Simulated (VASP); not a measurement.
A run of VASP 6.6.1:

File POSCAR:

```
CoH
1.0
    0.0000000000      1.8429617100      1.8429617100
    1.8429617100      0.0000000000      1.8429617100
    1.8429617100      1.8429617100      0.0000000000
Co H
1 1
Direct
   -0.0375000000     -0.0375000000      0.0375000000
    0.5375000000      0.5375000000      0.4625000000
```

INCAR.step1

```
SYSTEM = CoH
PREC = Accurate
ENCUT = 560
ISMEAR = -1
SIGMA = 0.05
LREAL = .False.
LASPH = .True.
NELM = 200
ISPIN = 2
MAGMOM = 2 0
LMAXMIX = 4
NBANDS = 20
GGA = PE
ALGO = Normal
EDIFF = 1E-5
LWAVE = .True.
LCHARG = .False.
GGA_COMPAT = .False.
```

File INCAR.step2:

```
SYSTEM = CoH
PREC = Accurate
ENCUT = 560
EDIFF = 1E-8
ISMEAR = -1
SIGMA = 0.05
LREAL = .False.
LASPH = .True.
NELM = 200
ALGO = Normal
ISIF = 2
LWAVE = .False.
LCHARG = .False.
ISPIN = 2
MAGMOM = 2 0
LORBIT = 11
LMAXMIX = 4
METAGGA = R2SCAN
LMIXTAU = .True.
LEFG = .True.
NBANDS = 20
ISTART = 1
GGA_COMPAT = .False.
```

KPOINTS

```
Automatic mesh
0
Gamma
  13 13 13
  0 0 0
```

Potentials or basis: VASP PAW PBE potentials, release 64 (Co_sv, H).

The run is started by

```console
$ cat potpaw_PBE.64/Co_sv/POTCAR potpaw_PBE.64/H/POTCAR > POTCAR
$ cp INCAR.step1 INCAR
$ mpirun -np 1 vasp_std > vasp.out
$ cp INCAR.step2 INCAR
$ mpirun -np 1 vasp_std > vasp.out
```

Hardware: 1 thread of AMD EPYC 9R14 (Zen 4), with other jobs on the host.

**Question.** Estimate the wall time of this run.

**Answer.** It took 6.4 min on 1 thread of AMD EPYC 9R14 (Zen 4), with other jobs on the host, peak memory 0.16 GiB. Counts: k points 196.
